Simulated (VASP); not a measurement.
Runs of VASP 6.6.1 on Si4CO7 (a cell with a defect). The cell holds a defect, 12 atoms: a = 4.194 Å, b = 4.194 Å, c = 5.357 Å, α = 90.00°, β = 90.00°, γ = 90.00°. 

| level | smearing | grid for exact exchange (PRECFOCK) | share of exact exchange | gap on the mesh (eV) | pressure (GPa) | largest force (eV/Å) |
| --- | --- | --- | --- | --- | --- | --- |
| PBE0 | fermi-dirac 0.05 eV | Fast | 0.25 | (a) | 13.1 | 3.00 |
| PBEsol+D3(BJ) | fermi-dirac 0.05 eV | - | - | 1.16 | (b) | 2.30 |
| RPBE | methfessel-paxton 0.05 eV | - | - | 1.25 | 28.7 | 2.30 |
| PBEsol | fermi-dirac 0.05 eV | - | - | 1.16 | 17.8 | 2.30 |

Alike in all rows: task single point; potentials or basis VASP PAW PBE potentials, release 64 (Si, O, C); no spin polarisation; cell as given; k mesh 2 × 2 × 2, shifted; cutoff (eV) 520.

Problem. Estimate the missing entries.

Solution. (a) 3.59; (b) 14.0.

Caveats: all runs use coarse meshes; the PAW data sets were made with another functional, which shifts forces and pressure a little.

A k mesh can miss the band edges.

Wall time of the runs with 12 atoms in the input: RPBE single point, 25 s; PBEsol+D3(BJ) single point, 30 s; PBEsol single point, 35 s; PBE0 single point, 7.1 min. They ran on one MPI rank of Intel Xeon 8259CL. Launch command: `mpirun -np 1 vasp_std > vasp.out`. This isn't a like-for-like benchmark. The hosts were shared, so the times are rough.
